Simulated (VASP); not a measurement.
Input of a VASP 6.6.1 run:

File INCAR:

```
SYSTEM = Sb
ALGO     = Normal         ! electronic algorithm
DIPOL    = 0.5 0.5 0.500
EDIFF    = 1E-6           ! SCF threshold, eV
ENCUT    = 400            ! plane-wave cutoff, eV
GGA      = PE             ! functional
GGA_COMPAT= .False.      
IDIPOL   = 3            
ISIF     = 2              ! what is computed and relaxed
ISMEAR   = 0              ! smearing method
LASPH    = .True.         ! aspherical terms in the spheres
LCHARG   = .True.         ! write CHGCAR
LDIPOL   = .True.       
LELF     = .True.         ! ELF
LREAL    = .False.        ! projectors in reciprocal space
LVACPOTAV= .True.       
LVHAR    = .True.       
LWAVE    = .False.        ! write WAVECAR
NBANDS   = 18             ! bands
NELM     = 120            ! most SCF steps
NELMDL   = -8           
PREC     = Accurate       ! precision mode
SIGMA    = 0.02           ! smearing width, eV
```

File KPOINTS:

```
k-points
0
Gamma
  9 9 1
  0 0 0
```

File POSCAR:

```
Sb
1.0
    4.2470307080      0.0000000000      0.0000000000
   -2.1235153540      3.6780364840      0.0000000000
    0.0000000000      0.0000000000     31.2388946900
Sb
4
Direct
    0.3333333333      0.6666666667      0.4604342940
    0.0000000000      0.0000000000      0.4100568794
    1.0000000000      1.0000000000      0.5899431206
    0.6666666667      0.3333333333      0.5395657060
```

Potentials or basis: VASP PAW PBE potentials, release 64 (Sb).

Run with:

```bash
$ cat potpaw_PBE.64/Sb/POTCAR > POTCAR
$ mpirun -np 1 vasp_std > vasp.out
```

Question: Estimate the largest force.

Answer: 0.072 eV/Å.

Forces on the atoms (eV/Å):
```
Sb   0.000  0.000  0.072
Sb   0.000  0.000 -0.056
Sb   0.000  0.000  0.056
Sb   0.000  0.000 -0.072
```

Timing: the PBE single point behind this (4 atoms in its input) took 4.3 min of wall time on one MPI rank of Intel Xeon (Emerald Rapids). The host was shared with other jobs.
